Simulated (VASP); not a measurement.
# Tl (I4/mmm) in VASP: notebook

Runs on Tl. Level: r2SCAN. Tasks: single point, relaxation of cell and atoms.

Program: VASP 6.6.1. These are calculated values, not measurements. Logs are shortened: lines on timing, memory, paths and dates and some standing lists are left out, and cuts for length are marked.

### 1 The cell of the first run

The structure is tetragonal, space group I4/mmm (No. 139). The conventional cell has a = 3.086 Å, b = 3.086 Å, c = 2.919 Å, α = 90.00°, β = 90.00°, γ = 90.00°. Within 3.5 Å of Tl (site symmetry 4/mmm) lie 14 Tl at 2.62 to 3.09 Å.

### 2 Single point, r2SCAN

The input, POSCAR:

```
Tl
1.0
   -1.5428202178      1.5428202178      1.4592929085
    1.5428202178     -1.5428202178      1.4592929085
    1.5428202178      1.5428202178     -1.4592929085
Tl
1
Direct
    0.0000000000      0.0000000000      0.0000000000
```

The input, INCAR.step1:

```
SYSTEM = Tl
PREC     = Accurate       ! precision mode
ENCUT    = 520            ! plane-wave cutoff, eV
ISMEAR   = 0              ! smearing method
SIGMA    = 0.1            ! smearing width, eV
LREAL    = .FALSE.        ! projectors in reciprocal space
LASPH    = .TRUE.         ! aspherical terms in the spheres
NELM     = 60             ! most SCF steps
NBANDS   = 12             ! bands
GGA      = PE             ! functional
ALGO     = Normal         ! electronic algorithm
EDIFF    = 1E-4           ! SCF threshold, eV
LWAVE    = .TRUE.         ! write WAVECAR
LCHARG   = .FALSE.        ! write CHGCAR
```

The input, INCAR.step2:

```
SYSTEM = Tl
PREC     = Accurate       ! precision mode
ENCUT    = 520            ! plane-wave cutoff, eV
EDIFF    = 1E-6           ! SCF threshold, eV
ISMEAR   = 0              ! smearing method
SIGMA    = 0.1            ! smearing width, eV
LREAL    = .FALSE.        ! projectors in reciprocal space
LASPH    = .TRUE.         ! aspherical terms in the spheres
NELM     = 60             ! most SCF steps
ALGO     = Normal         ! electronic algorithm
ISIF     = 2              ! what is computed and relaxed
LWAVE    = .FALSE.        ! write WAVECAR
LCHARG   = .FALSE.        ! write CHGCAR
METAGGA  = R2SCAN         ! meta-GGA
LMIXTAU  = .TRUE.       
NBANDS   = 12             ! bands
ISTART   = 1
```

The input, KPOINTS:

```
Automatic mesh
0
G
  8 8 8
  0 0 0
```

Potentials or basis: VASP PAW PBE potentials, release 64 (Tl_d).

Run with:

```sh
> cat potpaw_PBE.64/Tl_d/POTCAR > POTCAR
> cp INCAR.step1 INCAR
> mpirun -np 1 vasp_std > vasp.out
> cp INCAR.step2 INCAR
> mpirun -np 1 vasp_std > vasp.out
```

OUTCAR:

```text
SYSTEM = Tl
   PREC = Accurate
   ENCUT = 520
   EDIFF = 1E-6
   ISMEAR = 0
   LREAL = .FALSE.
   LASPH = .TRUE.
   NELM = 60
   ISIF = 2
   METAGGA = R2SCAN
   ISTART = 1

 ion  position               nearest neighbor table
   1  0.000  0.000  0.000-

  LATTYP: Found a body centered tetragonal cell.
 ALAT       =     3.0856404356
 C/A-ratio  =     0.9458606334

  Lattice vectors:

 A1 = (  -1.5428202178,   1.5428202178,   1.4592929085)
 A2 = (   1.5428202178,  -1.5428202178,   1.4592929085)
 A3 = (   1.5428202178,   1.5428202178,  -1.4592929085)

Analysis of symmetry for initial positions (statically):
=====================================================================
 Subroutine PRICEL returns:
 Original cell was already a primitive cell.

 Routine SETGRP: Setting up the symmetry group for a
 body centered tetragonal supercell.

 Subroutine GETGRP returns: Found 16 space group operations
 (whereof 16 operations were pure point group operations)
 out of a pool of 16 trial point group operations.

The static configuration has the point symmetry D_4h.

Analysis of symmetry for dynamics (positions and initial velocities):
=====================================================================
 Subroutine PRICEL returns:
 Original cell was already a primitive cell.

 Routine SETGRP: Setting up the symmetry group for a
 body centered tetragonal supercell.

 Subroutine GETGRP returns: Found 16 space group operations
 (whereof 16 operations were pure point group operations)
 out of a pool of 16 trial point group operations.

The dynamic configuration has the point symmetry D_4h.

 Subroutine INISYM returns: Found 16 space group operations
 (whereof 16 operations are pure point group operations),
 and found     1 'primitive' translations

----------------------------------------------------------------------------------------

                                     Primitive cell

  volume of cell :      13.8942

  direct lattice vectors                    reciprocal lattice vectors
    -1.542820218  1.542820218  1.459292908     0.000000000  0.324081830  0.342631693
     1.542820218 -1.542820218  1.459292908     0.324081830  0.000000000  0.342631693
     1.542820218  1.542820218 -1.459292908     0.324081830  0.324081830  0.000000000

  length of vectors
     2.624904616  2.624904616  2.624904616     0.471620091  0.471620091  0.458320920

  position of ions in fractional coordinates (direct lattice)
     0.000000000  0.000000000  0.000000000

  ion indices of the primitive-cell ions
[... 82 lines left out ...]
   POTIM  = 0.5000    time-step for ionic-motion
   TEBEG  =    0.0;   TEEND  =   0.0 temperature during run
   PSTRESS=    0.0 pullay stress
   NELECT =      13.0000    total number of electrons
   NUPDOWN=      -1.0000    fix difference up-down
   EMIN   =  10.00;   EMAX   =-10.00  energy-range for DOS
   EFERMI =   0.00;   METHOD = LEGACY
   ISMEAR =     0;   SIGMA  =   0.10  broadening in eV -4-tet -1-fermi 0-gaus
   EFERMI_NEDOS =   21; number of points for ismear=-14 and -15
   IALGO  =     38    algorithm
   IMIX   =      4    mixing-type and parameters
     AMIX     =   0.40;   BMIX     =  1.00
     AMIX_MAG =   1.60;   BMIX_MAG =  1.00
  volume/ion in A,a.u.               =      13.89        93.76
  Fermi-wavevector in a.u.,A,eV,Ry     =   1.601198  3.025825 34.883073  2.563834
  Thomas-Fermi vector in A             =   2.698214
   LORBIT       =      0    0 simple, 1 ext, 2 COOP (PROOUT), +10 PAW based schemes
   METAGGA = R2SCAN    functional components
   LHFCALC =     F    Hartree Fock is set to
   AEXX    =    0.0000 exact exchange contribution
   IVDW    =     0    specifies the selected vdW correction
   LEPSILON=     F    determine dielectric tensor
   LRPA    =     F    only Hartree local field effects (RPA)
 non-spin polarized calculation
 Gauss-broadening in eV      SIGMA  =   0.10
  energy-cutoff  :      520.00
  volume of cell :       13.89
 maximum number of plane-waves:       385
   NGX =  9   NGY =  9   NGZ =  9

 number of electron      12.9999997 magnetization

 Free energy of the ion-electron system (eV)
  ---------------------------------------------------
  ext. energy  EPLUGINS =         0.00000000
  ---------------------------------------------------
  free energy    TOTEN  =       -48.59384834 eV

  energy without entropy =      -48.59149506  energy(sigma->0) =      -48.59267170

 E-fermi :  19.0575     XC(G=0): -15.5773

 val. band max:       18.9984188355   @ k =   0.2500   0.2500   0.2500
 cond. band min:      19.0849209497   @ k =   0.5000   0.2500   0.1250
 fundamental gap:      0.0865021142
 Fermi energy:        19.0574645482

 k-point     1 :       0.0000    0.0000    0.0000
  band No.  band energies     occupation
      1      -0.1405      2.00000
      2       2.6209      2.00000
      3       3.0084      2.00000
      4       3.0084      2.00000
      5       4.6669      2.00000
      6       5.1149      2.00000
      7      30.7848      0.00000
      8      30.7848      0.00000
      9      32.0713      0.00000
     10      39.6806      0.00000
     11      39.6806      0.00000
     12      41.3903      0.00000
[... 331 lines left out ...]
 k-point    24 :       0.3750    0.1250    0.1250
  band No.  band energies     occupation
      1       1.7819      2.00000
      2       1.8766      2.00000
      3       4.6651      2.00000
      4       4.9001      2.00000
      5       5.2656      2.00000
      6      14.1188      2.00000
      7      14.7023      2.00000
      8      23.0611      0.00000
      9      24.2399      0.00000
     10      37.4513      0.00000
     11      40.4564      0.00000
     12      40.8316      0.00000

 [... further k-points ...]

------------------------ aborting loop because EDIFF is reached ----------------------------------------

  FORCE on cell =-STRESS in cart. coord.  units (eV):
  Direction    XX          YY          ZZ          XY          YZ          ZX
  --------------------------------------------------------------------------------------
  -------------------------------------------------------------------------------------
  Total       17.5088921     17.5088921     17.6490375      0.0000000      0.0000000      0.0000000
  in kB     2018.9991788   2018.9991788   2035.1597367      0.0000000      0.0000000      0.0000000
  external PRESSURE =    2024.3860315 kB  Pullay stress =       0.0000000 kB

 VOLUME and BASIS-vectors are now :
 -----------------------------------------------------------------------------
  energy-cutoff  :      520.00
  volume of cell :       13.89
      direct lattice vectors                 reciprocal lattice vectors
    -1.542820218  1.542820218  1.459292908     0.000000000  0.324081830  0.342631693
     1.542820218 -1.542820218  1.459292908     0.324081830  0.000000000  0.342631693
     1.542820218  1.542820218 -1.459292908     0.324081830  0.324081830  0.000000000

 POSITION                                       TOTAL-FORCE (eV/Angst)
 -----------------------------------------------------------------------------------
      0.00000      0.00000      0.00000         0.000000     -0.000000     -0.000000
 -----------------------------------------------------------------------------------
    total drift:                                0.000000     -0.000000      0.000000

  FREE ENERGIE OF THE ION-ELECTRON SYSTEM (eV)
  ---------------------------------------------------
  free  energy   TOTEN  =       -48.5938483398 eV

  energy  without entropy=      -48.5914950604  energy(sigma->0) =      -48.59267170
```

It took 28 s on 1 thread of Intel Xeon 6975P-C (Granite Rapids), shared host; peak memory 0.13 GiB.

Results:

* Free energy: -48.5938 eV
* Pressure: 202.4 GPa
* Band gap on the k mesh: zero (an odd number of electrons rules out a gap without spin polarisation)

Levels at points of the mesh, in eV from the Fermi level:
```tsv
k point	band 2	band 3	band 4	band 5	band 6	band 7	band 8	band 9	band 10	band 11
(0.00, 0.00, 0.00)	-16.44	-16.05	-16.05	-14.39	-13.94	11.73	11.73	13.01	20.62	20.62
(0.50, 0.00, 0.00)	-17.39	-14.26	-13.78	-12.57	-7.95	-4.29	7.13	8.45	17.55	17.89
(0.50, 0.50, 0.00)	-16.97	-14.60	-14.13	-12.63	-8.32	-4.98	8.04	9.98	18.54	18.96
(0.50, 0.50, 0.50)	-17.91	-13.01	-13.01	-12.87	-0.63	-0.63	1.34	3.90	9.83	11.35
```

Caveat: the k points lie up to 0.37 Å⁻¹ apart, too coarse for converged energies and pressures of a metal; the PAW data sets were made with another functional, which shifts forces and pressure a little; spin-orbit coupling is left out, which moves the levels of the heavy elements.

### 3 Single point, r2SCAN

This run uses another cell than the first one, of 29.88 Å³/atom.

The input, POSCAR:

```
Tl
1.0
   -1.9718202849      1.9718202849      1.9211767096
    1.9718202849     -1.9718202849      1.9211767096
    1.9718202849      1.9718202849     -1.9211767096
Tl
1
Direct
    0.0000000000      0.0000000000      0.0000000000
```

The input, INCAR.step1:

```
SYSTEM = Tl
  PREC = Accurate
  ENCUT = 520
  ISMEAR = 0
  SIGMA = 0.1
  LREAL = .False.
  LASPH = .True.
  NELM = 60
  NBANDS = 12
  GGA = PE
  ALGO = Normal
  EDIFF = 1E-4
  LWAVE = .True.
  LCHARG = .False.
```

The input, INCAR.step2:

```
SYSTEM = Tl
  PREC = Accurate
  ENCUT = 520
  EDIFF = 1E-7
  ISMEAR = 0
  SIGMA = 0.1
  LREAL = .False.
  LASPH = .True.
  NELM = 60
  ALGO = Normal
  ISIF = 2
  LWAVE = .False.
  LCHARG = .False.
  METAGGA = R2SCAN
  LMIXTAU = .True.
  NBANDS = 12
  ISTART = 1
```

The input, KPOINTS:

```
Automatic mesh
0
Gamma
  10 10 10
  0 0 0
```

Potentials or basis: VASP PAW PBE potentials, release 64 (Tl_d).

Run with:

```sh
> cat potpaw_PBE.64/Tl_d/POTCAR > POTCAR
> cp INCAR.step1 INCAR
> mpirun -np 1 vasp_std > vasp.out
> cp INCAR.step2 INCAR
> mpirun -np 1 vasp_std > vasp.out
```

Wall time 2.3 min (1 thread of Intel Xeon 6975P-C (Granite Rapids), shared host); peak memory 0.19 GiB.

The run converged. Its results:

```yaml
Free_energy: -53.1822 eV
Pressure: 0.1 GPa
Band_gap_on_the_k_mesh: zero (an odd number of electrons rules out a gap without spin polarisation)
```

Stress tensor (GPa, compression positive):
```
0.03 0.00 0.00
0.00 0.03 0.00
0.00 0.00 0.18
```

Levels at points of the mesh, in eV from the Fermi level:
```
           k point  band 3  band 4  band 5  band 6  band 7  band 8  band 9  band 10
(0.00, 0.00, 0.00)  -12.16  -11.79  -11.76  -10.14   10.58   10.58   10.83    12.89
(0.50, 0.00, 0.00)  -11.80  -11.76  -11.50   -5.24   -2.56    5.70    7.20    10.21
(0.50, 0.50, 0.00)  -11.82  -11.78  -11.51   -5.39   -2.64    6.05    7.66    10.66
(0.50, 0.50, 0.50)  -11.57  -11.57  -11.56   -1.97    1.33    1.33    1.84     6.68
```

Caveat: the PAW data sets were made with another functional, which shifts forces and pressure a little; spin-orbit coupling is left out, which moves the levels of the heavy elements.

### 4 Relaxation of cell and atoms, r2SCAN

The input, POSCAR:

```
Tl
1.0
   -1.5428202178      1.5428202178      1.4592929085
    1.5428202178     -1.5428202178      1.4592929085
    1.5428202178      1.5428202178     -1.4592929085
Tl
1
Direct
    0.0000000000      0.0000000000      0.0000000000
```

The input, INCAR.step1:

```
ALGO = Normal
EDIFF = 1E-4
ENCUT = 600
GGA = PE
ISMEAR = 0
LASPH = True
LCHARG = False
LREAL = False
LWAVE = True
NELM = 100
PREC = Accurate
SIGMA = 0.1
```

The input, INCAR.step2:

```
ALGO = Normal
EDIFF = 1E-6
EDIFFG = -0.05
ENCUT = 600
IBRION = 2
ISIF = 3
ISMEAR = 0
ISTART = 1
LASPH = True
LCHARG = False
LMIXTAU = True
LREAL = False
LWAVE = False
METAGGA = R2SCAN
NELM = 100
NSW = 80
PREC = Accurate
SIGMA = 0.1
```

The input, KPOINTS:

```
k-points
0
Gamma
  10 10 10
```

Run with:

```sh
> cat potpaw_PBE.64/Tl_d/POTCAR > POTCAR
> cp INCAR.step1 INCAR
> mpirun -np 1 vasp_std > vasp.out
> cp INCAR.step2 INCAR
> mpirun -np 1 vasp_std > vasp.out
```

Wall time 10 min (1 thread of Intel Xeon 6975P-C (Granite Rapids), shared host); peak memory 0.16 GiB.

Results (log left out):

```
Free energy                           : -53.1695 eV
Relaxed volume                        : 29.50 Å³/atom
Relaxed cell                          : a = 3.372 Å, b = 3.372 Å, c = 3.372 Å, α = 108.79°, β = 108.79°, γ = 110.85°
Space group after relaxing (to 0.1 Å) : I4/mmm (No. 139)
Energy gained by relaxing             : 4562.1 meV/atom
Ionic steps                           : 11
Pressure after relaxing               : 0.2 GPa
Band gap on the k mesh                : zero (an odd number of electrons rules out a gap without spin polarisation)
```

Step by step:
```
step  energy change (eV)  largest force (eV/Å)  pressure (GPa)  volume (Å³)
   1              0.0000                0.0000          203.44        13.89
   2             -1.3021                0.0000          -24.71        88.13
   3             -4.3544                0.0000           -4.63        39.68
   4             -4.4144                0.0000           -4.38        37.58
   5             -4.3529                0.0000           14.11        23.81
   6             -4.5329                0.0000           -2.70        32.58
   7             -4.5536                0.0000            1.74        28.45
   8             -4.5598                0.0000           -0.28        29.89
   9             -4.5599                0.0000            0.24        29.49
  10             -4.5610                0.0000            0.23        29.49
  11             -4.5621                0.0000            0.22        29.50
```

Final structure:
```cif
data_structure
_symmetry_space_group_name_H-M 'P 1'
_symmetry_Int_Tables_number 1
_cell_length_a 3.3717
_cell_length_b 3.3717
_cell_length_c 3.3717
_cell_angle_alpha 108.787
_cell_angle_beta 108.787
_cell_angle_gamma 110.848
_cell_volume 29.50
loop_
_atom_site_label
_atom_site_type_symbol
_atom_site_fract_x
_atom_site_fract_y
_atom_site_fract_z
_atom_site_occupancy
Tl1 Tl 0.00000 0.00000 0.00000 1
```

Levels at points of the mesh, in eV from the Fermi level:
| k point | band 2 | band 3 | band 4 | band 5 | band 6 | band 7 | band 8 | band 9 | band 10 |
| --- | --- | --- | --- | --- | --- | --- | --- | --- | --- |
| (0.00, 0.00, 0.00) | -12.17 | -12.17 | -11.78 | -11.75 | -10.21 | 10.73 | 10.73 | 10.98 | 12.94 |
| (0.50, 0.00, 0.00) | -12.31 | -11.79 | -11.75 | -11.49 | -5.22 | -2.61 | 5.77 | 7.27 | 10.33 |
| (0.50, 0.50, 0.00) | -12.31 | -11.82 | -11.77 | -11.49 | -5.37 | -2.68 | 6.12 | 7.72 | 10.77 |
| (0.50, 0.50, 0.50) | -12.36 | -11.56 | -11.56 | -11.55 | -1.89 | 1.34 | 1.34 | 1.84 | 6.74 |

Caveat: the volume moved by over 15 % at a fixed basis, so the end points are rough; the PAW data sets were made with another functional, which shifts forces and pressure a little; spin-orbit coupling is left out, which moves the levels of the heavy elements.

### 5 Summary

```csv
task,cell,k mesh,cutoff (eV),gap on the mesh (eV),pressure (GPa)
single point,"a = 2.625 Å, angles 108.0, 108.0, 112.4°, 1 atom",8 × 8 × 8,520,none,202.4
single point,"a = 3.386 Å, angles 108.8, 108.8, 110.9°, 1 atom",10 × 10 × 10,520,none,0.1
relaxation of cell and atoms,"relaxed from a = 2.625 Å, angles 108.0, 108.0, 112.4°, 1 atom",10 × 10 × 10,600,none,0.2
```

Alike in all rows: level r2SCAN; potentials or basis VASP PAW PBE potentials, release 64 (Tl_d); no spin polarisation; smearing gaussian 0.1 eV.

Caveats: some runs use coarse meshes; the PAW data sets were made with another functional, which shifts forces and pressure a little; spin-orbit coupling is left out, which moves the levels of the heavy elements; the volume moved by over 15 % at a fixed basis, so the end points are rough (at least some runs).

Absolute energies hang on the potentials; compare differences alone.

The gap in the log of VASP goes by the Fermi energy; the results here count the filled bands.